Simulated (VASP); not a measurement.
Input of a VASP 6.6.1 run:

Contents of INCAR:

```
SYSTEM = SiGe3
ALGO = Normal
EDIFF = 1E-6
ENCUT = 500
GGA = PE
GGA_COMPAT = .False.
ISIF = 2
ISMEAR = 0
LASPH = .True.
LCHARG = .False.
LREAL = .False.
LWAVE = .False.
NBANDS = 31
NELM = 120
PREC = Accurate
SIGMA = 0.01
```

KPOINTS

```
k-points
0
Gamma
  4 4 4
  0 0 0
```

File POSCAR:

```
SiGe3
1.0
    1.9838896615      1.1453992301      6.4671925880
   -1.9838896615      1.1453992301      6.4671925880
    0.0000000000     -2.2907984602      6.4671925880
Si Ge
1 3
Direct
    1.0000856423      0.0000856423      0.0000856423
    0.5000462097      0.5000462097      0.5000462097
    0.3734068851      0.3734068851      0.3734068851
    0.8764612631      0.8764612631      0.8764612631
```

Potentials or basis: VASP PAW PBE potentials, release 64 (Si, Ge_d).

The run is started by

```console
$ cat potpaw_PBE.64/Si/POTCAR potpaw_PBE.64/Ge_d/POTCAR > POTCAR
$ mpirun -np 1 vasp_std > vasp.out
```

(1) What does it give for the pressure?

(2) What does it give for the band gap on the k mesh?

(3) What does it give for the largest force?

## Answers

(1) 2.6 GPa.

(2) 0.38 eV.

(3) 0.076 eV/Å.

Caveat: the k points lie up to 0.46 Å⁻¹ apart.

Timing: the PBE single point behind this (4 atoms in its input) took 78 s (wall time) on one MPI rank of Intel Xeon 8481C. The host was shared, so the time is rough.
